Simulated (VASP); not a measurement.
A run of VASP 6.6.1:

INCAR

```
AGGAC = 1.0 ; AGGAX = 1.0
ALDAC = 0.0 ; ALDAX = 1.0
ALGO = Normal ; EDIFF = 1E-7
EDIFFG = -0.01 ; ENCUT = 600
GGA = B5 ; GGA_COMPAT = False
IBRION = 2 ; ISIF = 3
ISMEAR = -1 ; LASPH = True
LCHARG = False ; LREAL = False
LWAVE = False ; NELM = 120
NELMIN = 4 ; NSW = 60
PREC = Accurate ; SIGMA = 0.05
```

The input KPOINTS:

```
k-points
0
Gamma
  5 5 3
```

The input POSCAR:

```
SiO2
1.0
    4.9820000000      0.0000000000      0.0000000000
    0.0000000000      4.9820000000      0.0000000000
    0.0000000000      0.0000000000      6.9630000000
Si O
4 8
Direct
    0.7989700000      0.2010300000      0.7500000000
    0.7010300000      0.7010300000      0.5000000000
    0.2010300000      0.7989700000      0.2500000000
    0.2989700000      0.2989700000      0.0000000000
    0.1034700000      0.2398900000      0.8218700000
    0.2601100000      0.6034700000      0.0718700000
    0.8965300000      0.7601100000      0.3218700000
    0.7398900000      0.3965300000      0.5718700000
    0.6034700000      0.2601100000      0.9281300000
    0.7601100000      0.8965300000      0.6781300000
    0.3965300000      0.7398900000      0.4281300000
    0.2398900000      0.1034700000      0.1781300000
```

Potentials or basis: VASP PAW PBE potentials, release 64 (Si, O).

Run with:

```console
$ cat potpaw_PBE.64/Si/POTCAR potpaw_PBE.64/O/POTCAR > POTCAR
$ mpirun -np 1 vasp_std > vasp.out
```

Hardware: 1 thread of Oxide Virtual Turin-like Processor, on a shared host.

Task: Estimate the wall time of this run.

Result: Run time: 61 min on 1 thread of Oxide Virtual Turin-like Processor, on a shared host, peak memory 0.29 GiB. Counts: scf iterations 247, k points 12, ion steps 28.
